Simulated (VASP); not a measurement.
# AlClF2 (P6_3/mmc) in VASP: further runs, part 2 of 2

VASP 6.6.1. Earlier steps stand in the parts before.

## Step 5: Relaxation of cell and atoms, PBE

This run uses another cell than the first one, of 25.23 Å³/atom.

File INCAR:

```
SYSTEM = AlClF2
  ALGO = Normal
  EDIFF = 1E-6
  EDIFFG = -0.01
  ENCUT = 600
  GGA = PE
  IBRION = 2
  ISIF = 3
  ISMEAR = 0
  LASPH = .TRUE.
  LCHARG = .FALSE.
  LREAL = .FALSE.
  LWAVE = .FALSE.
  NELM = 80
  NSW = 100
  PREC = Accurate
  SIGMA = 0.02
```

File KPOINTS:

```
k-points
0
G
  6 6 2
  0 0 0
```

File POSCAR:

```
AlClF2
1.0
    4.3005832976      0.0000000000      0.0000000000
   -2.1502916488      3.7244143868      0.0000000000
    0.0000000000      0.0000000000     12.6011303270
Al Cl F
2 2 4
Direct
    0.0000000000      0.0000000000      0.2500000000
    0.0000000000      0.0000000000      0.7500000000
    0.3333333333      0.6666666667      0.7500000000
    0.6666666667      0.3333333333      0.2500000000
    0.0000000000      0.0000000000      0.8806684186
    0.0000000000      0.0000000000      0.3806684186
    0.0000000000      0.0000000000      0.1193315814
    0.0000000000      0.0000000000      0.6193315814
```

Potentials or basis: VASP PAW PBE potentials, release 64 (Al, Cl, F).

The run is started by

```console
$ cat potpaw_PBE.64/Al/POTCAR potpaw_PBE.64/Cl/POTCAR potpaw_PBE.64/F/POTCAR > POTCAR
$ mpirun -np 1 vasp_std > vasp.out
```

OUTCAR:

```text
SYSTEM = AlClF2
   EDIFF = 1E-6
   EDIFFG = -0.01
   ENCUT = 600
   GGA = PE
   IBRION = 2
   ISIF = 3
   ISMEAR = 0
   LASPH = .TRUE.
   LREAL = .FALSE.
   NELM = 80
   NSW = 100
   PREC = Accurate

 ion  position               nearest neighbor table
   1  0.000  0.000  0.250-   6 1.65   7 1.65   4 2.48   4 2.48   4 2.48
   2  0.000  0.000  0.750-   5 1.65   8 1.65   3 2.48   3 2.48   3 2.48
   3  0.333  0.667  0.750-   2 2.48   2 2.48   2 2.48
   4  0.667  0.333  0.250-   1 2.48   1 2.48   1 2.48
   5  0.000  0.000  0.881-   2 1.65
   6  0.000  0.000  0.381-   1 1.65
   7  0.000  0.000  0.119-   1 1.65
   8  0.000  0.000  0.619-   2 1.65

  LATTYP: Found a hexagonal cell.
 ALAT       =     4.3005832976
 C/A-ratio  =     2.9300979553

  Lattice vectors:

 A1 = (   4.3005832976,   0.0000000000,   0.0000000000)
 A2 = (  -2.1502916488,   3.7244143868,   0.0000000000)
 A3 = (   0.0000000000,   0.0000000000,  12.6011303270)

Analysis of symmetry for initial positions (statically):
=====================================================================
 Subroutine PRICEL returns:
 Original cell was already a primitive cell.

 Routine SETGRP: Setting up the symmetry group for a
 hexagonal supercell.

 Subroutine GETGRP returns: Found 24 space group operations
 (whereof 12 operations were pure point group operations)
 out of a pool of 24 trial point group operations.

The static configuration has the point symmetry D_3d.
 The point group associated with its full space group is D_6h.

Analysis of symmetry for dynamics (positions and initial velocities):
=====================================================================
 Subroutine PRICEL returns:
 Original cell was already a primitive cell.

 Routine SETGRP: Setting up the symmetry group for a
 hexagonal supercell.

 Subroutine GETGRP returns: Found 24 space group operations
 (whereof 12 operations were pure point group operations)
 out of a pool of 24 trial point group operations.

The dynamic configuration has the point symmetry D_3d.
 The point group associated with its full space group is D_6h.

 Subroutine INISYM returns: Found 24 space group operations
 (whereof 12 operations are pure point group operations),
 and found     1 'primitive' translations

----------------------------------------------------------------------------------------

                                     Primitive cell

  volume of cell :     201.8342

  direct lattice vectors                    reciprocal lattice vectors
     4.300583298  0.000000000  0.000000000     0.232526597  0.134249293  0.000000000
    -2.150291649  3.724414387  0.000000000     0.000000000  0.268498587  0.000000000
     0.000000000  0.000000000 12.601130327     0.000000000  0.000000000  0.079357960

  length of vectors
     4.300583298  4.300583298 12.601130327     0.268498587  0.268498587  0.079357960

  position of ions in fractional coordinates (direct lattice)
     0.000000000  0.000000000  0.250000000
     0.000000000  0.000000000  0.750000000
     0.333333333  0.666666667  0.750000000
     0.666666667  0.333333333  0.250000000
     0.000000000  0.000000000  0.880668419
     0.000000000  0.000000000  0.380668419
[... 47 lines left out ...]
  0.333333  0.166667  0.000000     12.000000
  0.333333  0.333333  0.000000      2.000000
  0.000000  0.000000  0.500000      1.000000
  0.166667 -0.000000  0.500000      6.000000
  0.333333 -0.000000  0.500000      6.000000
  0.500000 -0.000000  0.500000      3.000000
  0.166667  0.166667  0.500000      6.000000
  0.333333  0.166667  0.500000     12.000000
  0.333333  0.333333  0.500000      2.000000
   k-points           NKPTS =     14   k-points in BZ     NKDIM =     14   number of bands    NBANDS=     29
   number of dos      NEDOS =    301   number of ions     NIONS =      8
   total plane-waves  NPLWV = 139968
   dimension x,y,z NGX =    36 NGY =   36 NGZ =  108
   dimension x,y,z NGXF=    72 NGYF=   72 NGZF=  216
   ions per type =               2   2   4
   NGX,Y,Z   is equivalent  to a cutoff of  13.92, 13.92, 14.25 a.u.
   NGXF,Y,Z  is equivalent  to a cutoff of  27.83, 27.83, 28.50 a.u.
 SYSTEM =  AlClF2
   PREC   = accura    normal or accurate (medium, high low for compatibility)
   ISTART =      0    job   : 0-new  1-cont  2-samecut
   ICHARG =      2    charge: 1-file 2-atom 10-const
   ISPIN  =      1    spin polarized calculation?
   LNONCOLLINEAR =      F non collinear calculations
   LSORBIT =      F    spin-orbit coupling
   LASPH  =      T    aspherical Exc in radial PAW
   ENCUT  =  600.0 eV  44.10 Ry    6.64 a.u.   8.59  8.59 25.17*2*pi/ulx,y,z
   NELM   =     80;   NELMIN=  2; NELMDL= -5     # of ELM steps
   EDIFF  = 0.1E-05   stopping-criterion for ELM
   LREAL  =      F    real-space projection
   EDIFFG = -.1E-01   stopping-criterion for IOM
   NSW    =    100    number of steps for IOM
   IBRION =      2    ionic relax: 0-MD 1-quasi-New 2-CG
   NFREE  =      1    steps in history (QN), initial steepest desc. (CG)
   ISIF   =      3    stress and relaxation
   ISYM   =      2    0-nonsym 1-usesym 2-fastsym
   POTIM  = 0.5000    time-step for ionic-motion
   TEBEG  =    0.0;   TEEND  =   0.0 temperature during run
   PSTRESS=    0.0 pullay stress
   NELECT =      48.0000    total number of electrons
   NUPDOWN=      -1.0000    fix difference up-down
   EMIN   =  10.00;   EMAX   =-10.00  energy-range for DOS
   EFERMI =   0.00;   METHOD = LEGACY
   ISMEAR =     0;   SIGMA  =   0.02  broadening in eV -4-tet -1-fermi 0-gaus
   EFERMI_NEDOS =   21; number of points for ismear=-14 and -15
   IALGO  =     38    algorithm
   IMIX   =      4    mixing-type and parameters
     AMIX     =   0.40;   BMIX     =  1.00
     AMIX_MAG =   1.60;   BMIX_MAG =  1.00
  volume/ion in A,a.u.               =      25.23       170.26
  Fermi-wavevector in a.u.,A,eV,Ry     =   1.014278  1.916707 13.997124  1.028760
  Thomas-Fermi vector in A             =   2.147496
   LORBIT       =      0    0 simple, 1 ext, 2 COOP (PROOUT), +10 PAW based schemes
   GGA     = PE    functional components
   LHFCALC =     F    Hartree Fock is set to
   AEXX    =    0.0000 exact exchange contribution
   IVDW    =     0    specifies the selected vdW correction
   LEPSILON=     F    determine dielectric tensor
   LRPA    =     F    only Hartree local field effects (RPA)
 conjugate gradient relaxation of ions
 non-spin polarized calculation
 Gauss-broadening in eV      SIGMA  =   0.02
  energy-cutoff  :      600.00
  volume of cell :      201.83
 maximum number of plane-waves:      6782
 NGX is ok and might be reduce to    36
   NGX = 17   NGY = 17   NGZ = 51

--------------------------------------- Ionic step        1  -------------------------------------------

 number of electron      47.9999975 magnetization

 Free energy of the ion-electron system (eV)
  ---------------------------------------------------
  ext. energy  EPLUGINS =         0.00000000
  ---------------------------------------------------
  free energy    TOTEN  =       -37.06778898 eV

  energy without entropy =      -37.06778898  energy(sigma->0) =      -37.06778898

------------------------ aborting loop because EDIFF is reached ----------------------------------------

  FORCE on cell =-STRESS in cart. coord.  units (eV):
  Direction    XX          YY          ZZ          XY          YZ          ZX
  --------------------------------------------------------------------------------------
  -------------------------------------------------------------------------------------
  Total       -0.2462673     -0.2462673      1.2760545      0.0000000     -0.0000000      0.0000000
  in kB       -1.9548904     -1.9548904     10.1294282      0.0000000     -0.0000000      0.0000000
  external PRESSURE =       2.0732158 kB  Pullay stress =       0.0000000 kB
[... 107 lines left out ...]
  FREE ENERGIE OF THE ION-ELECTRON SYSTEM (eV)
  ---------------------------------------------------
  free  energy   TOTEN  =       -37.0702194498 eV

  energy  without entropy=      -37.0702194498  energy(sigma->0) =      -37.07021945

[... ionic steps 4 to 12 ...]

--------------------------------------- Ionic step       13  -------------------------------------------

 number of electron      47.9999997 magnetization

------------------------ aborting loop because EDIFF is reached ----------------------------------------
[... 79 lines left out ...]
--------------------------------------- Ionic step       15  -------------------------------------------

 number of electron      47.9999996 magnetization

 Free energy of the ion-electron system (eV)
  ---------------------------------------------------
  ext. energy  EPLUGINS =         0.00000000
  ---------------------------------------------------
  free energy    TOTEN  =       -37.07222725 eV

  energy without entropy =      -37.07222725  energy(sigma->0) =      -37.07222725

 E-fermi :  -3.3962     XC(G=0):  -6.5825

 val. band max:       -3.5160850027   @ k =   0.3333   0.3333   0.5000
 cond. band min:       0.6023317348   @ k =   0.0000   0.0000   0.0000
 fundamental gap:      4.1184167374
 Fermi energy:        -3.3962140322

 k-point     1 :       0.0000    0.0000    0.0000
  band No.  band energies     occupation
      1     -24.1287      2.00000
      2     -24.1031      2.00000
      3     -23.9462      2.00000
      4     -23.9191      2.00000
      5     -17.1418      2.00000
      6     -17.1409      2.00000
[... 472 lines left out ...]
  FREE ENERGIE OF THE ION-ELECTRON SYSTEM (eV)
  ---------------------------------------------------
  free  energy   TOTEN  =       -37.0722272536 eV

  energy  without entropy=      -37.0722272536  energy(sigma->0) =      -37.07222725

 reached required accuracy - stopping structural energy minimisation
```

Run time: 6 min. Hardware: 1 thread of Intel Xeon 6975P-C (Granite Rapids), shared host; peak memory 0.43 GiB.

What came out:

| Item | Value |
| --- | --- |
| Free energy | -37.0722 eV |
| Relaxed volume | 25.41 Å³/atom |
| Relaxed cell | a = 4.287 Å, b = 4.287 Å, c = 12.773 Å, α = 90.00°, β = 90.00°, γ = 120.00° |
| Space group after relaxing (to 0.1 Å) | P6_3/mmc (No. 194) |
| Energy gained by relaxing | 0.6 meV/atom |
| Ionic steps | 15 |
| Pressure after relaxing | 0.0 GPa |
| Band gap on the k mesh | 4.12 eV (least direct gap 4.83 eV) |

Step by step:
```csv
step,energy change (eV),largest force (eV/Å),pressure (GPa),volume (Å³)
1,0.0000,0.1668,0.21,201.83
2,0.0092,0.4251,-0.85,202.78
3,-0.0024,0.0252,-0.14,202.13
4,-0.0031,0.0207,-0.09,201.64
5,-0.0034,0.0124,0.07,200.72
6,-0.0034,0.0150,0.02,200.95
7,-0.0035,0.0092,0.04,201.04
8,-0.0036,0.0083,0.06,201.31
9,-0.0038,0.0448,0.12,201.84
10,-0.0038,0.0430,0.12,201.86
11,-0.0039,0.0424,0.11,201.90
12,-0.0039,0.0396,0.10,201.99
13,-0.0040,0.0335,0.09,202.17
14,-0.0042,0.0221,0.05,202.53
15,-0.0044,0.0003,0.01,203.26
```

Final structure:
```xyz
8
Lattice="4.2866 0.0000 0.0000 -2.1433 3.7123 0.0000 0.0000 0.0000 12.7728" Properties=species:S:1:pos:R:3 pbc="T T T"
Al   -2.1433    3.7123    3.1932
Al    4.2866    0.0000    9.5796
Cl    0.0000    2.4749    9.5796
Cl    2.1433    1.2374    3.1932
F     2.1433    3.7123   11.2325
F     0.0000    0.0000    4.8461
F     0.0000    0.0000    1.5403
F    -2.1433    3.7123    7.9267
```

Levels at points of the mesh, in eV from the valence-band top:
| k point | band 20 | band 21 | band 22 | band 23 | band 24 | band 25 | band 26 | band 27 | band 28 | band 29 |
| --- | --- | --- | --- | --- | --- | --- | --- | --- | --- | --- |
| (0.00, 0.00, 0.00) | -0.95 | -0.91 | -0.91 | -0.78 | -0.71 | 4.12 | 4.30 | 7.31 | 7.31 | 7.32 |
| (0.50, 0.00, 0.00) | -1.10 | -0.63 | -0.59 | -0.08 | -0.07 | 5.62 | 5.67 | 8.45 | 8.58 | 9.74 |
| (0.00, 0.00, 0.50) | -0.93 | -0.93 | -0.93 | -0.74 | -0.74 | 4.21 | 4.21 | 7.32 | 7.32 | 7.32 |
| (0.50, 0.00, 0.50) | -1.11 | -0.61 | -0.61 | -0.08 | -0.08 | 5.65 | 5.65 | 8.51 | 8.51 | 9.85 |

Caveat: this functional lacks dispersion, which binds layers or chains, so the pressure and a relaxed spacing across them are unreliable. A k mesh can miss the band edges.

## Step 6: Summary

```csv
task,cell,cutoff (eV),smearing,gap on the mesh (eV),pressure (GPa),largest force (eV/Å)
single point,"a = 4.268, b = 4.268, c = 8.827 Å, angles 90.0, 90.0, 120.0°, 8 atoms, atomic positions A",520,gaussian 0.1 eV,none,91.6,86.60
single point,"a = 4.301, b = 4.301, c = 12.601 Å, angles 90.0, 90.0, 120.0°, 8 atoms, atomic positions B",520,gaussian 0.1 eV,4.12,0.2,0.17
single point,"a = 4.300, b = 4.300, c = 13.255 Å, angles 90.0, 90.0, 120.0°, 8 atoms, atomic positions C",520,gaussian 0.02 eV,4.14,0.1,0.16
relaxation of cell and atoms,"relaxed from a = 4.301, b = 4.301, c = 12.601 Å, angles 90.0, 90.0, 120.0°, 8 atoms, atomic positions B",600,gaussian 0.02 eV,4.12,0.0,-
```

Alike in all rows: level PBE; potentials or basis VASP PAW PBE potentials, release 64 (Al, Cl, F); no spin polarisation; k mesh 6 × 6 × 2.

Caveats: this functional lacks dispersion, which binds layers or chains, so the pressure and a relaxed spacing across them are unreliable (at least some runs); the standard files for N, O and F lose accuracy on very short bonds (at least some runs); the stress differs along the axes, from 12 to 251 GPa (at least some runs); forces of over 1 eV/Å act on the atoms, so gaps and moduli don't describe the material at rest (at least some runs).

Total energies depend on the potentials used, so only differences within one code and one set of settings carry meaning.

The gap in the log of VASP goes by the Fermi energy; the results here count the filled bands.